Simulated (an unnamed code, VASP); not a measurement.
## Two plane-wave programs on ScIn3Rh

INCAR

```
SYSTEM = ScIn3Rh
  PREC = Accurate
  ENCUT = 500
  EDIFF = 1E-7
  ISMEAR = 0
  SIGMA = 0.1
  LREAL = .False.
  LASPH = .True.
  NELM = 120
  ALGO = Normal
  ISIF = 3
  LWAVE = .False.
  LCHARG = .False.
  GGA = PE
  IBRION = 2
  NSW = 90
  EDIFFG = -0.04
  GGA_COMPAT = .False.
  NELMIN = 4
```

Contents of KPOINTS:

```
Automatic mesh
0
Gamma
  4 4 4
  0 0 0
```

POSCAR

```
ScIn3Rh
1.0
    4.4457403600      0.0000000000      0.0000000000
    0.0000000000      4.4457403600      0.0000000000
    0.0000000000      0.0000000000      4.4457403600
Sc In Rh
1 3 1
Direct
    0.0000000000      0.0000000000      0.0000000000
    0.5000000000      0.5000000000      0.0000000000
    0.0000000000      0.5000000000      0.5000000000
    0.5000000000      0.0000000000      0.5000000000
    0.5000000000      0.5000000000      0.5000000000
```

Input for the unnamed code:

```yaml
crystal:
  lattice:
    - [4.44574036, 0.0, 0.0]
    - [0.0, 4.44574036, 0.0]
    - [0.0, 0.0, 4.44574036]
  atoms:
    - { symbol: Sc, position: [0.0, 0.0, 0.0] }
    - { symbol: In, position: [0.5, 0.5, 0.0] }
    - { symbol: In, position: [0.0, 0.5, 0.5] }
    - { symbol: In, position: [0.5, 0.0, 0.5] }
    - { symbol: Rh, position: [0.5, 0.5, 0.5] }
basis:
  ecutwfc: 420
kpoints:
  mp_grid: { grid: [4, 4, 4] }
hamiltonian:
  xc: pbe
scf:
  occupations: { method: gaussian, width: 0.1 }
  lower_state_search: "off"
output:
  forces: true
  stress: true
  eigenvalues: true
relax:
  adjacent_minimum: "off"
  f_tol: 0.04
  max_steps: 70
  cell: { stress_tol: 0.4 }
```

Change from the starting cell: species swapped into the KNiF3 type (Pm-3m, No. 221).

Alike in both runs: task relaxation of cell and atoms; functional PBE; k mesh 4 × 4 × 4; occupations gaussian, width 0.1 eV; no spin polarisation.

```csv
,VASP,unnamed code
version,VASP 6.6.1,unnamed code
potentials or method,"VASP PAW PBE potentials, release 64 (Sc_sv, In_d, Rh_pv), cutoff 500 eV","scalar-relativistic, plane waves, PAW"
valence electrons in the cell,65,67
```

VASP gave:

| Item | Value |
| --- | --- |
| gap on the k mesh at the Fermi level, each at its own relaxed structure (eV) | none |
| relaxed volume (Å³/atom) | 25.67 |
| relaxed length of the cell vector where the two differ most in proportion (Å) | 5.044 |

Question: Which values does the unnamed code return?

Answer: gap on the k mesh at the Fermi level, each at its own relaxed structure (eV): none; relaxed volume (Å³/atom): 25.70; relaxed length of the cell vector where the two differ most in proportion (Å): 5.046.

A gap of «none» marks a metal or a gap that the smearing closes. VASP's potentials hold 65 valence electrons a cell and the unnamed code's 67, so a difference there can come from the potentials and not from the codes.

Noted on VASP's run: the volume moved by over 15 %.

Cost of the runs:

|  | unnamed code | VASP |
| --- | --- | --- |
| wall time | 20 s | not given |
| run on | 1 thread | 1 core |
| processor | Intel Xeon 6975P-C (Granite Rapids) | AMD EPYC 9R45 (Zen 5) |
| launch command | `dft run input.yaml --threads 1 --pin off --max-ram 2560MiB --backend cpu --events-out ev --progress --plain --runs-dir out` | `mpirun -np 1 vasp_std > vasp.out` |

Each run was timed once on a host shared with other jobs, which can slow it. The unnamed code's time covers its whole relaxation, of 8 steps. The unnamed code was a development build. These times show the scale of the cost.
